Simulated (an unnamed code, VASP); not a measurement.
## Ni: VASP beside the unnamed code

```
CELL_PARAMETERS angstrom
2.41621 0.00000 0.00000
-1.20811 2.09250 0.00000
0.00000 0.00000 3.97316
ATOMIC_POSITIONS crystal
Ni 0.33333 0.66667 0.25000
Ni 0.66667 0.33333 0.75000
```

Alike in both runs: functional LDA; k mesh 14 × 14 × 8; occupations fermi-dirac, width 0.1 eV; no spin polarisation.

The unnamed code relaxed the structure, and its values are those at the end. VASP's run is a single point on that final structure, the one shown.

|  | VASP | unnamed code |
| --- | --- | --- |
| version | VASP 6.6.1 | unnamed code |
| potentials or method | VASP PAW LDA potentials, release 64 (Ni), cutoff 520 eV | plane waves (420 eV) with PAW, scalar-relativistic |
| valence electrons in the cell | 20 | 36 |

|  | VASP | unnamed code | unnamed code less VASP |
| --- | --- | --- | --- |
| pressure (GPa) | -0.1 | 0.0 | +0.09 |

LDA's correlation is that of Perdew and Zunger in VASP and of Perdew and Wang (1992) in the unnamed code. VASP's potentials hold 20 valence electrons a cell and the unnamed code's 36, so a difference there can come from the potentials and not from the codes.

Time and hardware:

|  | VASP | unnamed code |
| --- | --- | --- |
| wall time | not given | 7 s |
| run on | 1 core | 2 threads |
| processor | Intel Xeon 8259CL | Arm Neoverse V2 |
| launch command | `mpirun -np 1 vasp_std > vasp.out` | not recorded |

Each run was timed once on a shared host, so it is rough. The unnamed code's time covers its whole relaxation, of 6 steps. The unnamed code was a development build. These times show the scale of the cost.
